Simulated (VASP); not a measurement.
# InGa2N3 (Cmc2_1) in VASP: notebook

The runs below take InGa2N3 through single point, with PBE.

All numbers are computed with VASP 6.6.1; they aren't measurements. Logs are shortened: lines on timing, memory, paths and dates and some standing lists are left out, and cuts for length are marked.

## (1) The cell of the first run

It takes space group Cmc2_1 (No. 36, orthorhombic). The conventional cell has a = 10.021 Å, b = 5.780 Å, c = 5.398 Å, α = 90.00°, β = 90.00°, γ = 90.00°. Within 2.9 Å of In (site symmetry m) lie 4 N at 2.18 to 2.19 Å. Ga (site symmetry 1) has 4 N at 1.97 to 1.98 Å within 2.6 Å. Within 2.6 Å of N (site symmetry 1) lie 3 Ga at 1.97 to 1.98 Å and 1 In at 2.18 Å. N (site symmetry m) has 2 Ga at 1.97 Å and 2 In at 2.18 to 2.19 Å within 2.6 Å.

## (2) Single point, PBE

The input, INCAR:

```
SYSTEM = InGa2N3
  ALGO = Normal
  EDIFF = 1E-6
  ENCUT = 520
  GGA = PE
  ISIF = 2
  ISMEAR = 0
  KPAR = 2
  LASPH = .TRUE.
  LCHARG = .FALSE.
  LREAL = Auto
  LWAVE = .FALSE.
  NBANDS = 246
  NELM = 80
  PREC = Accurate
  SIGMA = 0.01
```

The input, KPOINTS:

```
Automatic mesh
0
Gamma
  2 2 2
  0.5 0.5 0.5
```

The input, POSCAR:

```
InGa2N3
1.0
    0.0000000000      5.7803992567      5.3980599936
    0.0000000000     -5.7803992567      5.3980599936
   10.0209661831      0.0000000000      0.0000000000
In Ga N
8 16 24
Direct
    0.5822105491      0.4075848898      0.5000000000
    0.0822105491      0.9075848898      0.5000000000
    0.3322105491      0.6575848898      0.0000000000
    0.8322105491      0.1575848898      0.0000000000
    0.1575848898      0.3322105491      0.5000000000
    0.6575848898      0.8322105491      0.5000000000
    0.9075848898      0.5822105491      0.0000000000
    0.4075848898      0.0822105491      0.0000000000
    0.5779905680      0.4145982053      0.1704147554
    0.0779905680      0.9145982053      0.1704147554
    0.3279905680      0.6645982053      0.6704147554
    0.8279905680      0.1645982053      0.6704147554
    0.5779905680      0.4145982053      0.8295852446
    0.0779905680      0.9145982053      0.8295852446
    0.3279905680      0.6645982053      0.3295852446
    0.8279905680      0.1645982053      0.3295852446
    0.1645982053      0.3279905680      0.8295852446
    0.6645982053      0.8279905680      0.8295852446
    0.9145982053      0.5779905680      0.3295852446
    0.4145982053      0.0779905680      0.3295852446
    0.1645982053      0.3279905680      0.1704147554
    0.6645982053      0.8279905680      0.1704147554
    0.9145982053      0.5779905680      0.6704147554
    0.4145982053      0.0779905680      0.6704147554
    0.2563387073      0.1026854505      0.1800567776
    0.7563387073      0.6026854505      0.1800567776
    0.0063387073      0.3526854505      0.6800567776
    0.5063387073      0.8526854505      0.6800567776
    0.2563387073      0.1026854505      0.8199432224
    0.7563387073      0.6026854505      0.8199432224
    0.0063387073      0.3526854505      0.3199432224
    0.5063387073      0.8526854505      0.3199432224
    0.3526854505      0.5063387073      0.8199432224
    0.8526854505      0.0063387073      0.8199432224
    0.1026854505      0.7563387073      0.3199432224
    0.6026854505      0.2563387073      0.3199432224
    0.3526854505      0.5063387073      0.1800567776
    0.8526854505      0.0063387073      0.1800567776
    0.1026854505      0.7563387073      0.6800567776
    0.6026854505      0.2563387073      0.6800567776
    0.2936045982      0.1013751007      0.5000000000
    0.7936045982      0.6013751007      0.5000000000
    0.0436045982      0.3513751007      0.0000000000
    0.5436045982      0.8513751007      0.0000000000
    0.3513751007      0.5436045982      0.5000000000
    0.8513751007      0.0436045982      0.5000000000
    0.1013751007      0.7936045982      0.0000000000
    0.6013751007      0.2936045982      0.0000000000
```

Potentials or basis: VASP PAW PBE potentials, release 64 (In_d, Ga_d, N).

Command:

```console
> cat potpaw_PBE.64/In_d/POTCAR potpaw_PBE.64/Ga_d/POTCAR potpaw_PBE.64/N/POTCAR > POTCAR
> mpirun -np 2 vasp_std > vasp.out
```

OUTCAR:

```text
SYSTEM = InGa2N3
   EDIFF = 1E-6
   ENCUT = 520
   GGA = PE
   ISIF = 2
   ISMEAR = 0
   LASPH = .TRUE.
   LREAL = Auto
   NELM = 80
   PREC = Accurate

 ion  position               nearest neighbor table
   1  0.582  0.408  0.500-  36 2.18  40 2.18  45 2.18  42 2.19  12 3.30  16 3.30  13 3.30   9 3.30
                            20 3.32  24 3.32  23 3.34  19 3.34   5 3.37   6 3.37  15 3.41  11 3.41
   2  0.082  0.908  0.500-  35 2.18  39 2.18  46 2.18  41 2.19  11 3.30  15 3.30  14 3.30  10 3.30
                            19 3.32  23 3.32  20 3.34  24 3.34   5 3.37   6 3.37  12 3.41  16 3.41
   3  0.332  0.658  0.000-  33 2.18  37 2.18  47 2.18  44 2.19   9 3.30  13 3.30  11 3.30  15 3.30
                            17 3.32  21 3.32  18 3.34  22 3.34   7 3.37   8 3.37  14 3.41  10 3.41
   4  0.832  0.158  0.000-  34 2.18  38 2.18  48 2.18  43 2.19  10 3.30  14 3.30  12 3.30  16 3.30
                            18 3.32  22 3.32  21 3.34  17 3.34   7 3.37   8 3.37   9 3.41  13 3.41
   5  0.158  0.332  0.500-  27 2.18  31 2.18  41 2.18  45 2.19  19 3.30  23 3.30  21 3.30  17 3.30
                            12 3.32  16 3.32  15 3.34  11 3.34   1 3.37   2 3.37  20 3.41  24 3.41
   6  0.658  0.832  0.500-  28 2.18  32 2.18  42 2.18  46 2.19  20 3.30  24 3.30  22 3.30  18 3.30
                            11 3.32  15 3.32  12 3.34  16 3.34   1 3.37   2 3.37  23 3.41  19 3.41
   7  0.908  0.582  0.000-  26 2.18  30 2.18  43 2.18  47 2.19  18 3.30  22 3.30  19 3.30  23 3.30
                             9 3.32  13 3.32  10 3.34  14 3.34   3 3.37   4 3.37  17 3.41  21 3.41
   8  0.408  0.082  0.000-  25 2.18  29 2.18  44 2.18  48 2.19  17 3.30  21 3.30  20 3.30  24 3.30
                            10 3.32  14 3.32  13 3.34   9 3.34   3 3.37   4 3.37  22 3.41  18 3.41
   9  0.578  0.415  0.170-  36 1.97  37 1.97  48 1.97  26 1.98   3 3.30   1 3.30   7 3.32   8 3.34
[... 63 lines left out ...]
 A1 = (   0.0000000000,   5.7803992567,   5.3980599936)
 A2 = (   0.0000000000,  -5.7803992567,   5.3980599936)
 A3 = (  10.0209661831,   0.0000000000,   0.0000000000)

Analysis of symmetry for initial positions (statically):
=====================================================================
 Subroutine PRICEL returns following result:

  LATTYP: Found a base centered orthorhombic cell.
 ALAT       =     5.7803992567
 B/A-ratio  =     1.7336114234
 C/A-ratio  =     0.9338559075

  Lattice vectors:

 A1 = (  -5.0104830916,  -2.8901996284,   0.0000000000)
 A2 = (   5.0104830915,  -2.8901996284,   0.0000000000)
 A3 = (   0.0000000000,   0.0000000000,   5.3980599936)

   4 primitive cells build up your supercell.

 Routine SETGRP: Setting up the symmetry group for a
 base centered orthorhombic supercell.

 Subroutine GETGRP returns: Found  4 space group operations
 (whereof  2 operations were pure point group operations)
 out of a pool of  8 trial point group operations.

The static configuration has the point symmetry C_1h.
 The point group associated with its full space group is C_2v.

Analysis of symmetry for dynamics (positions and initial velocities):
=====================================================================
 Subroutine PRICEL returns following result:

  LATTYP: Found a base centered orthorhombic cell.
 ALAT       =     5.7803992567
 B/A-ratio  =     1.7336114234
 C/A-ratio  =     0.9338559075

  Lattice vectors:

 A1 = (  -5.0104830916,  -2.8901996284,   0.0000000000)
 A2 = (   5.0104830915,  -2.8901996284,   0.0000000000)
 A3 = (   0.0000000000,   0.0000000000,   5.3980599936)

   4 primitive cells build up your supercell.

 Routine SETGRP: Setting up the symmetry group for a
 base centered orthorhombic supercell.

 Subroutine GETGRP returns: Found  4 space group operations
 (whereof  2 operations were pure point group operations)
 out of a pool of  8 trial point group operations.

The dynamic configuration has the point symmetry C_1h.
 The point group associated with its full space group is C_2v.

 Subroutine INISYM returns: Found  4 space group operations
 (whereof  2 operations are pure point group operations),
 and found     4 'primitive' translations

----------------------------------------------------------------------------------------

                                     Primitive cell

  volume of cell :     156.3418

  direct lattice vectors                    reciprocal lattice vectors
    -5.010483092 -2.890199628  0.000000000    -0.099790777 -0.172998431  0.000000000
     5.010483092 -2.890199628  0.000000000     0.099790777 -0.172998431  0.000000000
     0.000000000  0.000000000  5.398059994     0.000000000  0.000000000  0.185251739

  length of vectors
     5.784305896  5.784305896  5.398059994     0.199716439  0.199716439  0.185251739

[... 42 lines left out ...]
     0.049895388  0.000000000  0.000000000     0.000000000  0.000000000  0.500000000

  Length of vectors
     0.063367314  0.063367314  0.049895388

  Shift w.r.t. Gamma in fractional coordinates (k-lattice)
     0.500000000  0.500000000  0.500000000

 Subroutine IBZKPT returns following result:
 ===========================================

 Found      2 irreducible k-points:

 Following reciprocal coordinates:
            Coordinates               Weight
  0.250000  0.250000  0.250000      4.000000
 -0.250000  0.250000  0.250000      4.000000
   k-points           NKPTS =      2   k-points in BZ     NKDIM =      2   number of bands    NBANDS=    246
   number of dos      NEDOS =    301   number of ions     NIONS =     48
   total plane-waves  NPLWV = 288000
   dimension x,y,z NGX =    60 NGY =   60 NGZ =   80
   dimension x,y,z NGXF=   120 NGYF=  120 NGZF=  160
   ions per type =               8  16  24
   NGX,Y,Z   is equivalent  to a cutoff of  12.61, 12.61, 13.27 a.u.
   NGXF,Y,Z  is equivalent  to a cutoff of  25.22, 25.22, 26.54 a.u.
 SYSTEM =  InGa2N3
   PREC   = accura    normal or accurate (medium, high low for compatibility)
   ISTART =      0    job   : 0-new  1-cont  2-samecut
   ICHARG =      2    charge: 1-file 2-atom 10-const
   ISPIN  =      1    spin polarized calculation?
   LNONCOLLINEAR =      F non collinear calculations
   LSORBIT =      F    spin-orbit coupling
   LASPH  =      T    aspherical Exc in radial PAW
   ENCUT  =  520.0 eV  38.22 Ry    6.18 a.u.  14.71 14.71 18.63*2*pi/ulx,y,z
   NELM   =     80;   NELMIN=  2; NELMDL= -5     # of ELM steps
   EDIFF  = 0.1E-05   stopping-criterion for ELM
   LREAL  =      T    real-space projection
   EDIFFG = 0.1E-04   stopping-criterion for IOM
   NSW    =      0    number of steps for IOM
   IBRION =     -1    ionic relax: 0-MD 1-quasi-New 2-CG
   NFREE  =      0    steps in history (QN), initial steepest desc. (CG)
   ISIF   =      2    stress and relaxation
   ISYM   =      2    0-nonsym 1-usesym 2-fastsym
   POTIM  = 0.5000    time-step for ionic-motion
   TEBEG  =    0.0;   TEEND  =   0.0 temperature during run
   PSTRESS=    0.0 pullay stress
   NELECT =     432.0000    total number of electrons
   NUPDOWN=      -1.0000    fix difference up-down
   EMIN   =  10.00;   EMAX   =-10.00  energy-range for DOS
   EFERMI =   0.00;   METHOD = LEGACY
   ISMEAR =     0;   SIGMA  =   0.01  broadening in eV -4-tet -1-fermi 0-gaus
   EFERMI_NEDOS =   21; number of points for ismear=-14 and -15
   IALGO  =     38    algorithm
   IMIX   =      4    mixing-type and parameters
     AMIX     =   0.40;   BMIX     =  1.00
     AMIX_MAG =   1.60;   BMIX_MAG =  1.00
  volume/ion in A,a.u.               =      13.03        87.92
  Fermi-wavevector in a.u.,A,eV,Ry     =   1.447186  2.734785 28.495327  2.094347
  Thomas-Fermi vector in A             =   2.565170
   LORBIT       =      0    0 simple, 1 ext, 2 COOP (PROOUT), +10 PAW based schemes
   GGA     = PE    functional components
   LHFCALC =     F    Hartree Fock is set to
   AEXX    =    0.0000 exact exchange contribution
   IVDW    =     0    specifies the selected vdW correction
   LEPSILON=     F    determine dielectric tensor
   LRPA    =     F    only Hartree local field effects (RPA)
 non-spin polarized calculation
 Gauss-broadening in eV      SIGMA  =   0.01
  energy-cutoff  :      520.00
  volume of cell :      625.37
 maximum number of plane-waves:     16847
 NGX is ok and might be reduce to    60

 number of electron     432.0000128 magnetization

 Free energy of the ion-electron system (eV)
  ---------------------------------------------------
  ext. energy  EPLUGINS =         0.00000000
  ---------------------------------------------------
  free energy    TOTEN  =      -279.70053350 eV

  energy without entropy =     -279.70053350  energy(sigma->0) =     -279.70053350

 E-fermi :   5.4253     XC(G=0): -11.2025

 val. band max:        5.3517355322   @ k =   0.2500   0.2500   0.2500
 cond. band min:       7.7990770802   @ k =  -0.2500   0.2500   0.2500
 fundamental gap:      2.4473415480
 Fermi energy:         5.4252727095

 k-point     1 :       0.2500    0.2500    0.2500
  band No.  band energies     occupation
      1      -9.5831      2.00000
      2      -9.4591      2.00000
      3      -9.3823      2.00000
      4      -9.3823      2.00000
      5      -9.3247      2.00000
      6      -9.3247      2.00000
[... 220 lines left out ...]
    227      10.1707      0.00000
    228      10.4006      0.00000

 k-point     2 :      -0.2500    0.2500    0.2500
  band No.  band energies     occupation
      1      -9.6098      2.00000
      2      -9.4925      2.00000
      3      -9.3418      2.00000
      4      -9.3418      2.00000
      5      -9.3253      2.00000
      6      -9.2859      2.00000
[... 220 lines left out ...]
    227      10.1472      0.00000
    228      10.3261      0.00000
 [bands above 228 left out]

------------------------ aborting loop because EDIFF is reached ----------------------------------------

  FORCE on cell =-STRESS in cart. coord.  units (eV):
  Direction    XX          YY          ZZ          XY          YZ          ZX
  --------------------------------------------------------------------------------------
  -------------------------------------------------------------------------------------
  Total        0.4589404      0.4871926      0.6493162      0.0000000      0.0000000      0.0000000
  in kB        1.1757954      1.2481769      1.6635340      0.0000000      0.0000000      0.0000000
  external PRESSURE =       1.3625021 kB  Pullay stress =       0.0000000 kB

 VOLUME and BASIS-vectors are now :
 -----------------------------------------------------------------------------
  energy-cutoff  :      520.00
  volume of cell :      625.37
      direct lattice vectors                 reciprocal lattice vectors
     0.000000000  5.780399257  5.398059994     0.000000000  0.086499215  0.092625869
     0.000000000 -5.780399257  5.398059994     0.000000000 -0.086499215  0.092625869
    10.020966183  0.000000000  0.000000000     0.099790777  0.000000000  0.000000000

 POSITION                                       TOTAL-FORCE (eV/Angst)
 -----------------------------------------------------------------------------------
      5.01048      1.00941      5.34298        -0.000000      0.007955     -0.001448
      5.01048     -4.77099      5.34298         0.000000      0.007955     -0.001448
      0.00000     -1.88079      5.34298         0.000000      0.007955     -0.001448
      0.00000      3.89961      5.34298        -0.000000      0.007955     -0.001448
      5.01048     -1.00941      2.64395         0.000000     -0.007955     -0.001448
      5.01048     -1.00941      8.04201        -0.000000     -0.007955     -0.001448
[... 40 lines left out ...]
      0.00000     -4.00136      4.83115        -0.000000     -0.006663      0.004399
      0.00000      1.77904      4.83115         0.000000     -0.006663      0.004399
 -----------------------------------------------------------------------------------
    total drift:                                0.000004      0.000000     -0.029072

  FREE ENERGIE OF THE ION-ELECTRON SYSTEM (eV)
  ---------------------------------------------------
  free  energy   TOTEN  =      -279.7005334969 eV

  energy  without entropy=     -279.7005334969  energy(sigma->0) =     -279.70053350
```

It took 8.8 min on 2 MPI ranks of AMD EPYC 7R43 (Zen 3), shared host; peak memory 0.69 GiB.

What came out:

```
Free energy            : -279.7005 eV
Pressure               : 0.1 GPa
Largest force          : 0.008 eV/Å
Band gap on the k mesh : 2.45 eV
```

Forces in eV/Å, atoms in the order of the input:
```
In   0.000  0.008 -0.001
In   0.000  0.008 -0.001
In   0.000  0.008 -0.001
In   0.000  0.008 -0.001
In   0.000 -0.008 -0.001
In   0.000 -0.008 -0.001
In   0.000 -0.008 -0.001
In   0.000 -0.008 -0.001
Ga  -0.001  0.004  0.000
Ga  -0.001  0.004  0.000
Ga  -0.001  0.004  0.000
Ga  -0.001  0.004  0.000
Ga   0.001  0.004  0.000
Ga   0.001  0.004  0.000
Ga   0.001  0.004  0.000
Ga   0.001  0.004  0.000
Ga   0.001 -0.004  0.000
Ga   0.001 -0.004  0.000
Ga   0.001 -0.004  0.000
Ga   0.001 -0.004  0.000
Ga  -0.001 -0.004  0.000
Ga  -0.001 -0.004  0.000
Ga  -0.001 -0.004  0.000
Ga  -0.001 -0.004  0.000
N    0.007  0.000 -0.002
N    0.007  0.000 -0.002
N    0.007  0.000 -0.002
N    0.007  0.000 -0.002
N   -0.007  0.000 -0.002
N   -0.007  0.000 -0.002
N   -0.007  0.000 -0.002
N   -0.007  0.000 -0.002
N   -0.007  0.000 -0.002
N   -0.007  0.000 -0.002
N   -0.007  0.000 -0.002
N   -0.007  0.000 -0.002
N    0.007  0.000 -0.002
N    0.007  0.000 -0.002
N    0.007  0.000 -0.002
N    0.007  0.000 -0.002
N    0.000  0.007  0.004
N    0.000  0.007  0.004
N    0.000  0.007  0.004
N    0.000  0.007  0.004
N    0.000 -0.007  0.004
N    0.000 -0.007  0.004
N    0.000 -0.007  0.004
N    0.000 -0.007  0.004
```

Caveat: spin-orbit coupling is left out, which moves the levels of the heavy elements; a shifted mesh leaves out Γ, where band edges can lie.

(Continued in part 2 of 3.)
